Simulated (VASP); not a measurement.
Write the native input for VASP 6.6.1 that does the following.

| Item | Value |
| --- | --- |
| Task | electric field gradients |
| Functional | PBEsol |
| Potentials or basis | VASP PAW PBE potentials, release 64 (Mg) |
| Cutoff | 520 eV |
| k mesh | 12 × 12 × 7 |
| Occupations | fermi-dirac, width 0.08 eV |
| Spin | no spin polarisation |
| Dipole correction | no |
| Further INCAR settings | ALGO = Normal; EDIFF = 1e-08; NBANDS = 9 |

The structure of Mg lies in POSCAR:

```
Mg
1.0
    3.2092715325      0.0000000000      0.0000000000
   -1.6046357662      2.7793106748      0.0000000000
    0.0000000000      0.0000000000      5.3666399000
Mg
2
Direct
    0.3333333333      0.6666666667      0.2500000000
    0.6666666667      0.3333333333      0.7500000000
```

This cell differs from its parent crystal: zz strain of +3 %.

One way to write it, as run:

INCAR

```
SYSTEM = Mg
PREC = Accurate
ENCUT = 520
EDIFF = 1E-8
ISMEAR = -1
SIGMA = 0.08
LREAL = .FALSE.
LASPH = .TRUE.
NELM = 120
ALGO = Normal
ISIF = 2
LWAVE = .FALSE.
LCHARG = .FALSE.
GGA = PS
LEFG = .TRUE.
NBANDS = 9
GGA_COMPAT = .FALSE.
```

KPOINTS

```
Automatic mesh
0
G
  12 12 7
  0 0 0
```

Potentials or basis: VASP PAW PBE potentials, release 64 (Mg).

The run is started by

```bash
$ cat potpaw_PBE.64/Mg/POTCAR > POTCAR
$ mpirun -np 1 vasp_std > vasp.out
```

It gave:

```yaml
Pressure: -2.0 GPa
Band_gap_on_the_k_mesh: zero (bands 2 and 3 overlap by 2.55 eV)
Largest_electric_field_gradient_by_atom: Mg +2.4 V/Å²
```

Caveat: the cell differs from its parent crystal (zz strain of +3 %); without QUAD_EFG the Cq values of the log hold for a quadrupole moment of 1 mb, not for the nuclei; the PAW data sets were made with another functional, which shifts forces and pressure a little.

It took 31 s on 1 thread of Intel Xeon 8259CL (shared host), peak memory 0.17 GiB.
